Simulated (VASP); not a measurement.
# Mg2O5 (P4/mmm) in VASP: single point with PBE

Aim: the single point of Mg2O5 with PBE.

All numbers are computed with VASP 6.6.1; they aren't measurements. Logs are shortened: lines on timing, memory, paths and dates and some standing lists are left out, and cuts for length are marked.

### Step 1. The cell of the first run

It takes space group P4/mmm (No. 123, tetragonal). The conventional cell has a = 3.472 Å, b = 3.472 Å, c = 7.437 Å, α = 90.00°, β = 90.00°, γ = 90.00°. Within 2.5 Å of Mg (site symmetry 4mm) lie 5 O at 1.91 to 2.10 Å and 1 Mg at 2.37 Å. Within 2.8 Å of O (site symmetry mmm) lie 4 Mg at 2.10 Å and 4 O at 2.46 Å. Within 3.3 Å of O (site symmetry 4/mmm) lie 8 O at 2.53 Å. O (site symmetry 4mm) has 1 O at 1.25 Å within 1.7 Å.

The cell was generated, and may not be a known phase.

### Step 2. Single point, PBE

Input file INCAR:

```
  PREC = Accurate
  ENCUT = 600
  EDIFF = 1E-6
  ISMEAR = 0
  SIGMA = 0.2
  LREAL = False
  LASPH = True
  NELM = 120
  ALGO = Normal
  ISIF = 2
  LWAVE = False
  LCHARG = False
  GGA = PE
  NBANDS = 26
  GGA_COMPAT = False
```

Input file KPOINTS:

```
Automatic mesh
0
Gamma
  5 5 3
```

Input file POSCAR:

```
Mg2O5
1.0
    3.4722755784      0.0000000000      0.0000000000
    0.0000000000      3.4722755784      0.0000000000
    0.0000000000      0.0000000000      7.4365330589
Mg O
2 5
Direct
    0.0000000000      0.0000000000      0.3405382896
    0.0000000000      0.0000000000      0.6594617104
    0.0000000000      0.5000000000      0.5000000000
    0.5000000000      0.0000000000      0.5000000000
    0.5000000000      0.5000000000      0.0000000000
    0.0000000000      0.0000000000      0.0840021642
    0.0000000000      0.0000000000      0.9159978358
```

Potentials or basis: VASP PAW PBE potentials, release 64 (Mg, O).

Run with:

```sh
cat potpaw_PBE.64/Mg/POTCAR potpaw_PBE.64/O/POTCAR > POTCAR
mpirun -np 1 vasp_std > vasp.out
```

OUTCAR:

```text
PREC = Accurate
   ENCUT = 600
   EDIFF = 1E-6
   ISMEAR = 0
   LREAL = False
   LASPH = True
   NELM = 120
   ISIF = 2
   GGA = PE

 ion  position               nearest neighbor table
   1  0.000  0.000  0.341-   6 1.91   4 2.10   3 2.10   3 2.10   4 2.10   2 2.37
   2  0.000  0.000  0.659-   7 1.91   4 2.10   3 2.10   3 2.10   4 2.10   1 2.37
   3  0.000  0.500  0.500-   1 2.10   2 2.10   1 2.10   2 2.10
   4  0.500  0.000  0.500-   1 2.10   2 2.10   1 2.10   2 2.10
   5  0.500  0.500  0.000-
   6  0.000  0.000  0.084-   7 1.25   1 1.91
   7  0.000  0.000  0.916-   6 1.25   2 1.91

  LATTYP: Found a simple tetragonal cell.
 ALAT       =     3.4722755784
 C/A-ratio  =     2.1416886105

  Lattice vectors:

 A1 = (   3.4722755784,   0.0000000000,   0.0000000000)
 A2 = (   0.0000000000,   3.4722755784,   0.0000000000)
 A3 = (   0.0000000000,   0.0000000000,   7.4365330589)

Analysis of symmetry for initial positions (statically):
=====================================================================
 Subroutine PRICEL returns:
 Original cell was already a primitive cell.

 Routine SETGRP: Setting up the symmetry group for a
 simple tetragonal supercell.

 Subroutine GETGRP returns: Found 16 space group operations
 (whereof 16 operations were pure point group operations)
 out of a pool of 16 trial point group operations.

The static configuration has the point symmetry D_4h.

Analysis of symmetry for dynamics (positions and initial velocities):
=====================================================================
 Subroutine PRICEL returns:
 Original cell was already a primitive cell.

 Routine SETGRP: Setting up the symmetry group for a
 simple tetragonal supercell.

 Subroutine GETGRP returns: Found 16 space group operations
 (whereof 16 operations were pure point group operations)
 out of a pool of 16 trial point group operations.

The dynamic configuration has the point symmetry D_4h.

 Subroutine INISYM returns: Found 16 space group operations
 (whereof 16 operations are pure point group operations),
 and found     1 'primitive' translations

----------------------------------------------------------------------------------------

                                     Primitive cell

  volume of cell :      89.6600

  direct lattice vectors                    reciprocal lattice vectors
     3.472275578  0.000000000  0.000000000     0.287995574  0.000000000  0.000000000
     0.000000000  3.472275578  0.000000000     0.000000000  0.287995574  0.000000000
     0.000000000  0.000000000  7.436533059     0.000000000  0.000000000  0.134471264

  length of vectors
     3.472275578  3.472275578  7.436533059     0.287995574  0.287995574  0.134471264

  position of ions in fractional coordinates (direct lattice)
     0.000000000  0.000000000  0.340538290
     0.000000000  0.000000000  0.659461710
     0.000000000  0.500000000  0.500000000
     0.500000000  0.000000000  0.500000000
     0.500000000  0.500000000  0.000000000
     0.000000000  0.000000000  0.084002164
     0.000000000  0.000000000  0.915997836

  ion indices of the primitive-cell ions
   primitive index   ion index
                 1           1
                 2           2
                 3           3
                 4           4
                 5           5
                 6           6
                 7           7

----------------------------------------------------------------------------------------

 KPOINTS: Automatic mesh

Automatic generation of k-mesh.
 Grid dimensions read from file:
 generate k-points for:    5    5    3

 Generating k-lattice:

  Cartesian coordinates                     Fractional coordinates (reciprocal lattice)
     0.057599115  0.000000000  0.000000000     0.200000000  0.000000000  0.000000000
     0.000000000  0.057599115  0.000000000     0.000000000  0.200000000  0.000000000
     0.000000000  0.000000000  0.044823755     0.000000000  0.000000000  0.333333333

  Length of vectors
     0.057599115  0.057599115  0.044823755

  Shift w.r.t. Gamma in fractional coordinates (k-lattice)
     0.000000000  0.000000000  0.000000000

 Subroutine IBZKPT returns following result:
 ===========================================

 Found     12 irreducible k-points:

 Following reciprocal coordinates:
            Coordinates               Weight
  0.000000  0.000000  0.000000      1.000000
  0.200000  0.000000  0.000000      4.000000
  0.400000  0.000000  0.000000      4.000000
  0.200000  0.200000  0.000000      4.000000
  0.400000  0.200000  0.000000      8.000000
  0.400000  0.400000  0.000000      4.000000
  0.000000  0.000000  0.333333      2.000000
  0.200000  0.000000  0.333333      8.000000
  0.400000  0.000000  0.333333      8.000000
  0.200000  0.200000  0.333333      8.000000
  0.400000  0.200000  0.333333     16.000000
  0.400000  0.400000  0.333333      8.000000
   k-points           NKPTS =     12   k-points in BZ     NKDIM =     12   number of bands    NBANDS=     26
   number of dos      NEDOS =    301   number of ions     NIONS =      7
   total plane-waves  NPLWV =  47040
   dimension x,y,z NGX =    28 NGY =   28 NGZ =   60
   dimension x,y,z NGXF=    56 NGYF=   56 NGZF=  120
   ions per type =               2   5
   NGX,Y,Z   is equivalent  to a cutoff of  13.41, 13.41, 13.41 a.u.
   NGXF,Y,Z  is equivalent  to a cutoff of  26.81, 26.81, 26.83 a.u.
 SYSTEM =  unknown system
   PREC   = accura    normal or accurate (medium, high low for compatibility)
   ISTART =      0    job   : 0-new  1-cont  2-samecut
   ICHARG =      2    charge: 1-file 2-atom 10-const
   ISPIN  =      1    spin polarized calculation?
   LNONCOLLINEAR =      F non collinear calculations
   LSORBIT =      F    spin-orbit coupling
   LASPH  =      T    aspherical Exc in radial PAW
   ENCUT  =  600.0 eV  44.10 Ry    6.64 a.u.   6.93  6.93 14.85*2*pi/ulx,y,z
   NELM   =    120;   NELMIN=  2; NELMDL= -5     # of ELM steps
   EDIFF  = 0.1E-05   stopping-criterion for ELM
   LREAL  =      F    real-space projection
   EDIFFG = 0.1E-04   stopping-criterion for IOM
   NSW    =      0    number of steps for IOM
   IBRION =     -1    ionic relax: 0-MD 1-quasi-New 2-CG
   NFREE  =      0    steps in history (QN), initial steepest desc. (CG)
   ISIF   =      2    stress and relaxation
   ISYM   =      2    0-nonsym 1-usesym 2-fastsym
   POTIM  = 0.5000    time-step for ionic-motion
   TEBEG  =    0.0;   TEEND  =   0.0 temperature during run
   PSTRESS=    0.0 pullay stress
   NELECT =      34.0000    total number of electrons
   NUPDOWN=      -1.0000    fix difference up-down
   EMIN   =  10.00;   EMAX   =-10.00  energy-range for DOS
   EFERMI =   0.00;   METHOD = LEGACY
   ISMEAR =     0;   SIGMA  =   0.20  broadening in eV -4-tet -1-fermi 0-gaus
   EFERMI_NEDOS =   21; number of points for ismear=-14 and -15
   IALGO  =     38    algorithm
   IMIX   =      4    mixing-type and parameters
     AMIX     =   0.40;   BMIX     =  1.00
     AMIX_MAG =   1.60;   BMIX_MAG =  1.00
  volume/ion in A,a.u.               =      12.81        86.44
  Fermi-wavevector in a.u.,A,eV,Ry     =   1.184954  2.239238 19.104159  1.404116
  Thomas-Fermi vector in A             =   2.321158
   LORBIT       =      0    0 simple, 1 ext, 2 COOP (PROOUT), +10 PAW based schemes
   GGA     = PE    functional components
   LHFCALC =     F    Hartree Fock is set to
   AEXX    =    0.0000 exact exchange contribution
   IVDW    =     0    specifies the selected vdW correction
   LEPSILON=     F    determine dielectric tensor
   LRPA    =     F    only Hartree local field effects (RPA)
 non-spin polarized calculation
 Gauss-broadening in eV      SIGMA  =   0.20
  energy-cutoff  :      600.00
  volume of cell :       89.66
 maximum number of plane-waves:      3008
 NGX is ok and might be reduce to    28

 number of electron      33.9999980 magnetization

 Free energy of the ion-electron system (eV)
  ---------------------------------------------------
  ext. energy  EPLUGINS =         0.00000000
  ---------------------------------------------------
  free energy    TOTEN  =       -30.74631720 eV

  energy without entropy =      -30.53880906  energy(sigma->0) =      -30.64256313

 E-fermi :   0.7874     XC(G=0):  -9.1240

 val. band max:        0.7534021595   @ k =   0.2000   0.0000   0.0000
 cond. band min:       0.8567660318   @ k =   0.4000   0.2000   0.0000
 fundamental gap:      0.1033638723
 Fermi energy:         0.7873730403

 k-point     1 :       0.0000    0.0000    0.0000
  band No.  band energies     occupation
      1     -24.5869      2.00000
      2     -17.2333      2.00000
      3     -14.8514      2.00000
      4     -14.6639      2.00000
      5     -14.1824      2.00000
      6      -7.7859      2.00000
[... 18 lines left out ...]
     25      12.2464      0.00000
     26      12.6824      0.00000

 k-point     2 :       0.2000    0.0000    0.0000
  band No.  band energies     occupation
      1     -24.5676      2.00000
      2     -17.0242      2.00000
      3     -15.0957      2.00000
      4     -14.7011      2.00000
      5     -14.1528      2.00000
      6      -7.7689      2.00000
[... 18 lines left out ...]
     25      11.5079      0.00000
     26      12.9998      0.00000

 k-point     3 :       0.4000    0.0000    0.0000
  band No.  band energies     occupation
      1     -24.5361      2.00000
      2     -16.4596      2.00000
      3     -15.7192      2.00000
      4     -14.7624      2.00000
      5     -14.1043      2.00000
      6      -7.7423      2.00000
[... 18 lines left out ...]
     25      12.1443      0.00000
     26      14.1460      0.00000

 k-point     4 :       0.2000    0.2000    0.0000
  band No.  band energies     occupation
      1     -24.5504      2.00000
      2     -16.8374      2.00000
      3     -15.2665      2.00000
      4     -14.7062      2.00000
      5     -14.1252      2.00000
      6      -7.7493      2.00000
[... 18 lines left out ...]
     25      11.4474      0.00000
     26      11.8877      0.00000

 k-point     5 :       0.4000    0.2000    0.0000
  band No.  band energies     occupation
      1     -24.5224      2.00000
      2     -16.3454      2.00000
      3     -15.7372      2.00000
      4     -14.7162      2.00000
      5     -14.0800      2.00000
      6      -7.7190      2.00000
[... 18 lines left out ...]
     25      12.2254      0.00000
     26      12.3233      0.00000

 k-point     6 :       0.4000    0.4000    0.0000
  band No.  band energies     occupation
      1     -24.5001      2.00000
      2     -16.0810      2.00000
      3     -15.8426      2.00000
      4     -14.6392      2.00000
      5     -14.0402      2.00000
      6      -7.6784      2.00000
[... 18 lines left out ...]
     25      10.8845      0.00000
     26      10.9909      0.00000

 k-point     7 :       0.0000    0.0000    0.3333
  band No.  band energies     occupation
      1     -24.5867      2.00000
      2     -17.2366      2.00000
      3     -14.8514      2.00000
      4     -14.6644      2.00000
      5     -14.1728      2.00000
      6      -7.8213      2.00000
[... 18 lines left out ...]
     25      12.4685      0.00000
     26      12.4686      0.00000

 k-point     8 :       0.2000    0.0000    0.3333
  band No.  band energies     occupation
      1     -24.5675      2.00000
      2     -17.0273      2.00000
      3     -15.0959      2.00000
      4     -14.7016      2.00000
      5     -14.1447      2.00000
      6      -7.7950      2.00000
[... 18 lines left out ...]
     25      11.3803      0.00000
     26      12.8481      0.00000

 k-point     9 :       0.4000    0.0000    0.3333
  band No.  band energies     occupation
      1     -24.5361      2.00000
      2     -16.4620      2.00000
      3     -15.7201      2.00000
      4     -14.7629      2.00000
      5     -14.0981      2.00000
      6      -7.7532      2.00000
[... 18 lines left out ...]
     25      12.1716      0.00000
     26      13.9406      0.00000

 k-point    10 :       0.2000    0.2000    0.3333
  band No.  band energies     occupation
      1     -24.5503      2.00000
      2     -16.8402      2.00000
      3     -15.2665      2.00000
      4     -14.7067      2.00000
      5     -14.1191      2.00000
      6      -7.7657      2.00000
[... 18 lines left out ...]
     25      11.1328      0.00000
     26      11.2819      0.00000

 k-point    11 :       0.4000    0.2000    0.3333
  band No.  band energies     occupation
      1     -24.5223      2.00000
      2     -16.3472      2.00000
      3     -15.7377      2.00000
      4     -14.7165      2.00000
      5     -14.0765      2.00000
      6      -7.7199      2.00000
[... 18 lines left out ...]
     25      11.8622      0.00000
     26      12.5456      0.00000

 k-point    12 :       0.4000    0.4000    0.3333
  band No.  band energies     occupation
      1     -24.5001      2.00000
      2     -16.0816      2.00000
      3     -15.8426      2.00000
      4     -14.6392      2.00000
      5     -14.0412      2.00000
      6      -7.6598      2.00000
[... 18 lines left out ...]
     25      10.2023      0.00000
     26      11.2553      0.00000

------------------------ aborting loop because EDIFF is reached ----------------------------------------

  FORCE on cell =-STRESS in cart. coord.  units (eV):
  Direction    XX          YY          ZZ          XY          YZ          ZX
  --------------------------------------------------------------------------------------
  -------------------------------------------------------------------------------------
  Total       -0.1004486     -0.1004486      0.8188937      0.0000000      0.0000000     -0.0000000
  in kB       -1.7949641     -1.7949641     14.6331970      0.0000000      0.0000000     -0.0000000
  external PRESSURE =       3.6810896 kB  Pullay stress =       0.0000000 kB

 VOLUME and BASIS-vectors are now :
 -----------------------------------------------------------------------------
  energy-cutoff  :      600.00
  volume of cell :       89.66
      direct lattice vectors                 reciprocal lattice vectors
     3.472275578  0.000000000  0.000000000     0.287995574  0.000000000  0.000000000
     0.000000000  3.472275578  0.000000000     0.000000000  0.287995574  0.000000000
     0.000000000  0.000000000  7.436533059     0.000000000  0.000000000  0.134471264

 POSITION                                       TOTAL-FORCE (eV/Angst)
 -----------------------------------------------------------------------------------
      0.00000      0.00000      2.53242        -0.000000     -0.000000      0.029964
      0.00000      0.00000      4.90411         0.000000     -0.000000     -0.029964
      0.00000      1.73614      3.71827         0.000000     -0.000000      0.000000
      1.73614      0.00000      3.71827         0.000000     -0.000000      0.000000
      1.73614      1.73614      0.00000         0.000000     -0.000000      0.000000
      0.00000      0.00000      0.62468        -0.000000      0.000000      0.816089
      0.00000      0.00000      6.81185         0.000000      0.000000     -0.816089
 -----------------------------------------------------------------------------------
    total drift:                                0.000000      0.000000      0.000000

  FREE ENERGIE OF THE ION-ELECTRON SYSTEM (eV)
  ---------------------------------------------------
  free  energy   TOTEN  =       -30.7463172004 eV

  energy  without entropy=      -30.5388090625  energy(sigma->0) =      -30.64256313
```

Run time: 56 s. Hardware: 1 thread of Intel Xeon 8481C, shared host; peak memory 0.21 GiB.

What came out:

| Quantity | Value |
| --- | --- |
| Free energy | -30.7463 eV |
| Pressure | 0.4 GPa |
| Largest force | 0.816 eV/Å |
| Band gap on the k mesh | zero (bands 17 and 18 overlap by 0.16 eV) |

Forces on the atoms (eV/Å):
```
Mg   0.000  0.000  0.030
Mg   0.000  0.000 -0.030
O    0.000  0.000  0.000
O    0.000  0.000  0.000
O    0.000  0.000  0.000
O    0.000  0.000  0.816
O    0.000  0.000 -0.816
```

Caveat: the k points lie up to 0.36 Å⁻¹ apart; the standard files for N, O and F lose accuracy on very short bonds; semilocal functionals underestimate gaps, and a narrow one can read as zero.

The gap in the log of VASP goes by the Fermi energy; the results here count the filled bands.